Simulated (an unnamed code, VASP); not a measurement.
# One calculation of BaSrAl4, two programs

The input INCAR:

```
SYSTEM = BaSrAl4
ALGO = Normal
EDIFF = 1E-7
ENCUT = 520
GGA = PE
ISIF = 2
ISMEAR = 0
LASPH = .TRUE.
LCHARG = .FALSE.
LREAL = .FALSE.
LWAVE = .FALSE.
NBANDS = 25
NELM = 100
PREC = Accurate
SIGMA = 0.1
```

File KPOINTS:

```
k-points
0
G
  4 4 4
  0 0 0
```

Contents of POSCAR:

```
BaSrAl4
1.0
    0.0000000000      4.1143332000      4.1143332000
    4.1143332000      0.0000000000      4.1143332000
    4.1143332000      4.1143332000      0.0000000000
Ba Sr Al
1 1 4
Direct
    0.0000000000      0.0000000000      0.0000000000
    0.7500000000      0.7500000000      0.7500000000
    0.8747170300      0.3750943200      0.3750943200
    0.3750943200      0.3750943200      0.3750943200
    0.3750943200      0.8747170300      0.3750943200
    0.3750943200      0.3750943200      0.8747170300
```

Input for the unnamed code:

```yaml
crystal:
  lattice:
    - [0.0, 4.1143332, 4.1143332]
    - [4.1143332, 0.0, 4.1143332]
    - [4.1143332, 4.1143332, 0.0]
  atoms:
    - { symbol: Ba, position: [0.0, 0.0, 0.0] }
    - { symbol: Sr, position: [0.75, 0.75, 0.75] }
    - { symbol: Al, position: [0.87471703, 0.37509432, 0.37509432] }
    - { symbol: Al, position: [0.37509432, 0.37509432, 0.37509432] }
    - { symbol: Al, position: [0.37509432, 0.87471703, 0.37509432] }
    - { symbol: Al, position: [0.37509432, 0.37509432, 0.87471703] }
basis:
  ecutwfc: 420
kpoints:
  mp_grid: { grid: [4, 4, 4] }
hamiltonian:
  xc: pbe
scf:
  occupations: { method: gaussian, width: 0.1 }
  lower_state_search: "off"
output:
  forces: true
  stress: true
  eigenvalues: true
```

Change from the starting cell: species swapped into the HfZrV4 type (F-43m, No. 216).

Alike in both runs: task single point; functional PBE; k mesh 4 × 4 × 4; occupations gaussian, width 0.1 eV; no spin polarisation.

```csv
,VASP,unnamed code
version,VASP 6.6.1,unnamed code
potentials or method,"VASP PAW PBE potentials, release 64 (Ba_sv, Sr_sv, Al)","scalar-relativistic, plane waves, PAW"
plane-wave cutoff (eV),520,420
valence electrons in the cell,32,32
```

```tsv
	VASP	unnamed code	unnamed code less VASP
gap on the k mesh at the Fermi level (eV)	none	none	-
pressure (GPa)	3.6	3.3	-0.34
rms of the force components (eV/Å)	0.005	0.001	-0.0040
```

Atom by atom the forces differ by 0.004 eV/Å (rms over components). A gap of «none» marks a metal or a gap that the smearing closes.

Spin-orbit coupling is off throughout.

Cost of the runs:

|  | unnamed code | VASP |
| --- | --- | --- |
| wall time | 2.6 s | not given |
| run on | 1 thread | 1 core |
| processor | Intel Xeon Platinum 8375C (Ice Lake) | Intel Xeon Platinum 8259CL (Skylake/Cascade Lake) |
| launch command | `dft run input.yaml --threads 1 --pin off --max-ram 2048MiB --backend cpu --events-out ev --progress --plain --runs-dir out` | `mpirun -np 1 vasp_std > vasp.out` |

Each run was timed once on a host shared with other jobs, which can slow it. A time includes anything else that the run computed. The unnamed code was a development build.
